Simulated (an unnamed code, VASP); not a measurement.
# V: VASP beside the unnamed code

The input INCAR:

```
SYSTEM = V
ALGO     = Normal         ! electronic algorithm
EDIFF    = 1E-6           ! SCF threshold, eV
ENCUT    = 520            ! plane-wave cutoff, eV
ISIF     = 2              ! what is computed and relaxed
ISMEAR   = -1             ! smearing method
LASPH    = .True.         ! aspherical terms in the spheres
LCHARG   = .False.        ! write CHGCAR
LREAL    = .False.        ! projectors in reciprocal space
LWAVE    = .False.        ! write WAVECAR
NBANDS   = 12             ! bands
NELM     = 100            ! most SCF steps
PREC     = Accurate       ! precision mode
SIGMA    = 1.0            ! smearing width, eV
```

The input KPOINTS:

```
k-points
0
Gamma
  15 15 15
  0 0 0
```

Contents of POSCAR:

```
V
1.0
   -1.4636513664      1.4636513664      1.4636513664
    1.4636513664     -1.4636513664      1.4636513664
    1.4636513664      1.4636513664     -1.4636513664
V
1
Direct
    0.0000000000      0.0000000000      0.0000000000
```

Input for the unnamed code:

```yaml
crystal:
  lattice:
    - [-1.4636513664, 1.4636513664, 1.4636513664]
    - [1.4636513664, -1.4636513664, 1.4636513664]
    - [1.4636513664, 1.4636513664, -1.4636513664]
  atoms:
    - { symbol: V, position: [0.0, 0.0, 0.0] }
hamiltonian:
  xc: lda
  pseudopotentials:
    kind: paw
    paw:
      V: "pseudopotentials/V.paw"
basis:
  ecutwfc: 420
  fft_grid_basis: typed
kpoints:
  mp_grid: { grid: [15, 15, 15], shift: [0, 0, 0] }
magnetization:
  spin_polarized: false
scf:
  occupations: { method: fermi_dirac, width: 1.0 }
  lower_state_search: "off"
output:
  stress: true
```

Alike in both runs: task single point; functional LDA; k mesh 15 × 15 × 15; occupations fermi-dirac, width 1 eV; no spin polarisation.

|  | VASP | unnamed code |
| --- | --- | --- |
| version | VASP 6.6.1 | unnamed code |
| potentials or method | VASP PAW LDA potentials, release 64 (V_sv), cutoff 520 eV | plane waves (420 eV) with PAW, scalar-relativistic |
| valence electrons in the cell | 13 | 13 |

VASP gave:

* pressure (GPa): 28.5

Q: What did the unnamed code give for the same quantities?

A: Pressure (GPa): 27.9.

LDA's correlation is that of Perdew and Zunger in VASP and of Perdew and Wang (1992) in the unnamed code.

Run times:

|  | VASP | unnamed code |
| --- | --- | --- |
| wall time | not given | 0.65 s |
| run on | 1 core | 2 threads |
| processor | Intel Xeon 6975P-C | Arm Neoverse V2 |
| launch command | `mpirun -np 1 vasp_std > vasp.out` | `dft run input.yaml --threads 2 --pin off --max-ram 5120MiB --backend cpu --events-out ev --progress --plain --runs-dir out` |

Each time is that of a single run on a host shared with other jobs, which can slow it. A time includes anything else that the run computed. The unnamed code was a development build.
